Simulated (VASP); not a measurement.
ZnS, 2 atoms in the cell. The structure is cubic, space group F-43m (No. 216). Conventional cell: a = 5.297 Å, b = 5.297 Å, c = 5.297 Å, α = 90.00°, β = 90.00°, γ = 90.00°. Zn (site symmetry -43m) has 4 S at 2.29 Å within 3.0 Å. Within 3.0 Å of S (site symmetry -43m) lie 4 Zn at 2.29 Å. 

* Program: VASP 6.6.1
* Task: single point
* Functional: LDA
* Potentials or basis: VASP PAW LDA potentials, release 64 (Zn, S)
* Cutoff: 500 eV
* k mesh: 10 × 10 × 10
* Occupations: gaussian, width 0.02 eV
* Spin: no spin polarisation
* Dipole correction: no
* Further INCAR settings: ALGO = Normal; EDIFF = 1e-06; NBANDS = 16

Potentials or basis: VASP PAW LDA potentials, release 64 (Zn, S).

Launch:

```sh
$ cat potpaw_LDA.64/Zn/POTCAR potpaw_LDA.64/S/POTCAR > POTCAR
$ mpirun -np 1 vasp_std > vasp.out
```

Hardware: 1 thread of Intel Xeon 8481C, with other jobs on the host.

**Question.** Estimate the wall time of this run.

**Answer.** Wall time 21 s on 1 thread of Intel Xeon 8481C (shared host), peak memory 0.15 GiB. Counts: scf iterations 12, k points 47.
